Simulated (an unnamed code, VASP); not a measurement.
One calculation of TiSe, two programs

```
Ti Se
1.0
     3.40340    0.00000    0.00000
     0.00000    3.40340    0.00000
     0.00000    0.00000    3.40340
Ti Se
1 1
Direct
  0.00000 0.00000 0.00000
  0.50000 0.50000 0.50000
```

Alike in both runs: task single point; functional PBE; k mesh 6 × 6 × 6; occupations gaussian, width 0.05 eV; collinear spin; Hubbard terms Ti d U = 7.0 eV.

```csv
,VASP,unnamed code
version,VASP 6.6.1,unnamed code
potentials or method,"VASP PAW PBE potentials, release 64 (Ti_sv, Se), cutoff 500 eV","scalar-relativistic, plane waves, PAW"
valence electrons in the cell,18,28
```

The unnamed code gave:

```
gap on the k mesh at the Fermi level (eV)                     : 0.53
least direct gap on the mesh (eV)                             : 0.53
pressure (GPa)                                                : 9.2
net moment per atom (μB)                                      : 1.00
size of the moment on the site where the two differ most (μB) : 1.75
```

Question: Estimate VASP's values.

Answer: gap on the k mesh at the Fermi level (eV): 0.14; least direct gap on the mesh (eV): 0.14; pressure (GPa): 6.5; net moment per atom (μB): 1.00; size of the moment on the site where the two differ most (μB): 1.72.

Site moments also hang on the region over which each program counts them. The programs project onto different local orbitals, so the same U acts differently, and such runs can settle in different states. VASP's potentials hold 18 valence electrons a cell and the unnamed code's 28, so a difference there can come from the potentials and not from the codes.

Time and hardware:

- unnamed code: 2.2 s of wall time on 2 threads of an Arm Neoverse V2, started by `dft run input.yaml --threads 2 --pin off --max-ram 3072MiB --backend cpu --events-out ev --progress --plain --runs-dir out`.

Each run was timed once on a host shared with other jobs, which can slow it. A time includes anything else that the run computed. The unnamed code was a development build. These times show the scale of the cost.
